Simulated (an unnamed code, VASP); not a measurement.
## Pb6O: VASP beside the unnamed code

INCAR

```
PREC = Accurate
ENCUT = 520
EDIFF = 1E-6
ISMEAR = -1
SIGMA = 0.05
LREAL = False
LASPH = True
NELM = 80
ALGO = Fast
ISIF = 2
LWAVE = False
LCHARG = False
LDIPOL = True
IDIPOL = 3
DIPOL = 0.5 0.5 0.488
GGA = PE
NBANDS = 103
KPAR = 4
```

File KPOINTS:

```
Automatic mesh
0
Gamma
  5 5 1
```

File POSCAR:

```
Pb6O
1.0
    6.9856493127      0.0000000000      0.0000000000
   -3.4928246563      6.0497497667      0.0000000000
    0.0000000000      0.0000000000     23.8632587794
Pb O
12 2
Direct
    0.3333333333      0.1666666667      0.3352433997
    0.3333333333      0.6666666667      0.3352433997
    0.8333333333      0.1666666667      0.3352433997
    0.8333333333      0.6666666667      0.3352433997
    0.6666666667      0.3333333333      0.4547526174
    0.6666666667      0.8333333333      0.4547526174
    0.1666666667      0.3333333333      0.4547526174
    0.1666666667      0.8333333333      0.4547526174
    0.0000000000      0.5000000000      0.5742618352
    0.0000000000      0.0000000000      0.5742618352
    0.5000000000      0.5000000000      0.5742618352
    0.5000000000      0.0000000000      0.5742618352
    0.3161224219     -0.0186493266      0.6907379638
    0.5000000000      0.0000000000      0.6840540485
```

File input.yaml:

```yaml
crystal:
  lattice:
    - [6.9856493127, 0.0, 0.0]
    - [-3.4928246563, 6.0497497667, 0.0]
    - [0.0, 0.0, 23.8632587794]
  atoms:
    - { symbol: Pb, position: [0.3333333333, 0.1666666667, 0.3352433997] }
    - { symbol: Pb, position: [0.3333333333, 0.6666666667, 0.3352433997] }
    - { symbol: Pb, position: [0.8333333333, 0.1666666667, 0.3352433997] }
    - { symbol: Pb, position: [0.8333333333, 0.6666666667, 0.3352433997] }
    - { symbol: Pb, position: [0.6666666667, 0.3333333333, 0.4547526174] }
    - { symbol: Pb, position: [0.6666666667, 0.8333333333, 0.4547526174] }
    - { symbol: Pb, position: [0.1666666667, 0.3333333333, 0.4547526174] }
    - { symbol: Pb, position: [0.1666666667, 0.8333333333, 0.4547526174] }
    - { symbol: Pb, position: [0.0, 0.5, 0.5742618352] }
    - { symbol: Pb, position: [0.0, 0.0, 0.5742618352] }
    - { symbol: Pb, position: [0.5, 0.5, 0.5742618352] }
    - { symbol: Pb, position: [0.5, 0.0, 0.5742618352] }
    - { symbol: O, position: [0.3161224219, -0.0186493266, 0.6907379638] }
    - { symbol: O, position: [0.5, 0.0, 0.6840540485] }
hamiltonian:
  xc: pbe
  pseudopotentials: { kind: paw }
kpoints:
  mp_grid: { grid: [5, 5, 1] }
scf:
  occupations: { method: fermi_dirac, width: 0.05 }
output:
  forces: true
  eigenvalues: true
efield:
  axis: 3
  dipole_correction: true
  ramp_width: 0.04
```

Alike in both runs: task single point; functional PBE; k mesh 5 × 5 × 1; occupations fermi-dirac, width 0.05 eV; no spin polarisation.

|  | VASP | unnamed code |
| --- | --- | --- |
| version | VASP 6.6.1 | unnamed code |
| potentials or method | VASP PAW PBE potentials, release 64 (Pb_d, O) | unnamed-code PAW |
| plane-wave cutoff (eV) | 520 | 420 |
| valence electrons in the cell | 180 | 180 |

```tsv
	VASP	unnamed code	unnamed code less VASP
gap on the k mesh at the Fermi level (eV)	none	none	-
rms of the force components (eV/Å)	0.791	0.580	-0.2113
```

Atom by atom the forces differ by 0.215 eV/Å (rms over components). A gap of «none» marks a metal or a gap that the smearing closes. The functional is the same, so the differences come from potentials, cutoffs and numerics.

Spin-orbit coupling is off throughout. Noted on VASP's run: the standard files for N, O and F lose accuracy on very short bonds.

Cost of the runs:

|  | VASP | unnamed code |
| --- | --- | --- |
| wall time | not given | 74 s |
| run on | 4 cores (one MPI rank each) | 4 threads |
| processor | virtual AMD Turin | Arm Neoverse V1 |
| launch command | `mpirun -np 4 vasp_std > vasp.out` | `dft run input.yaml --threads 4 --pin off --max-ram 11264MiB --backend cpu --events-out ev --progress --plain --runs-dir out` |

Each run was timed once on a shared host, so it is rough. A time includes anything else that the run computed. The unnamed code was a development build.
